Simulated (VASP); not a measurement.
Input of a VASP 6.6.1 run:

Contents of INCAR:

```
SYSTEM = PbS
ALGO = Normal
EDIFF = 1E-6
ENCUT = 500
GGA_COMPAT = .False.
ISIF = 2
ISMEAR = 0
LASPH = .True.
LCHARG = .True.
LELF = .True.
LREAL = .False.
LVHAR = .True.
LWAVE = .False.
NBANDS = 17
NELM = 120
PREC = Accurate
SIGMA = 0.01
```

Contents of KPOINTS:

```
k-points
0
Gamma
  10 10 10
  0 0 0
```

The input POSCAR:

```
PbS
1.0
    0.0000000000      2.9230646796      2.9230646796
    2.9230646796      0.0000000000      2.9230646796
    2.9230646796      2.9230646796      0.0000000000
Pb S
1 1
Direct
    0.0000000000      0.0000000000      0.0000000000
    0.5000000000      0.5000000000      0.5000000000
```

Potentials or basis: VASP PAW LDA potentials, release 64 (Pb_d, S).

Run with:

```console
$ cat potpaw_LDA.64/Pb_d/POTCAR potpaw_LDA.64/S/POTCAR > POTCAR
$ mpirun -np 1 vasp_std > vasp.out
```

Task: Estimate the pressure.

Result: 0.1 GPa.

Task: Estimate the band gap on the k mesh.

Result: 0.04 eV.

Caveat: spin-orbit coupling is left out, which moves the levels of the heavy elements. A k mesh can miss the band edges.

Run time: the LDA single point behind this (2 atoms in its input) took 18 s of wall time on one MPI rank of Intel Xeon 8481C. The host was shared with other jobs, which can slow a run.
